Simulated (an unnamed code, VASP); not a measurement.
## One calculation of ZrSi2, two programs

```
Zr Si
1.0
     1.85300   -7.36750    0.00000
     1.85300    7.36750    0.00000
     0.00000    0.00000    3.67200
Zr Si
2 4
Direct
  0.89460 0.10540 0.25000
  0.10540 0.89460 0.75000
  0.55220 0.44780 0.25000
  0.44780 0.55220 0.75000
  0.24960 0.75040 0.25000
  0.75040 0.24960 0.75000
```

Alike in both runs: task single point; functional LDA; k mesh 6 × 6 × 6; occupations gaussian, width 0.1 eV; no spin polarisation.

```csv
,VASP,unnamed code
version,VASP 6.6.1,unnamed code
potentials or method,"VASP PAW LDA potentials, release 64 (Zr_sv, Si)","scalar-relativistic, plane waves, PAW"
plane-wave cutoff (eV),520,420
valence electrons in the cell,40,40
```

```tsv
	VASP	unnamed code	unnamed code less VASP
gap on the k mesh at the Fermi level (eV)	none	none	-
pressure (GPa)	-4.9	-5.1	-0.18
traceless stress, the component that is largest in VASP (GPa)	0.39	0.41	+0.014
rms of the force components (eV/Å)	0.061	0.063	+0.0017
```

LDA's correlation is that of Perdew and Zunger in VASP and of Perdew and Wang (1992) in the unnamed code. Atom by atom the forces differ by 0.002 eV/Å (rms over components). A gap of «none» marks a metal or a gap that the smearing closes.

Cost of the runs:

- unnamed code: 19 s of wall time on 1 thread of an Intel Xeon at 2.5 GHz (Skylake/Cascade Lake), started by `dft run input.yaml --threads 1 --pin off --max-ram 3072MiB --backend cpu --events-out ev --progress --plain --runs-dir out`.

Each time is that of a single run on a host shared with other jobs, which can slow it. A time includes anything else that the run computed. The unnamed code was a development build.
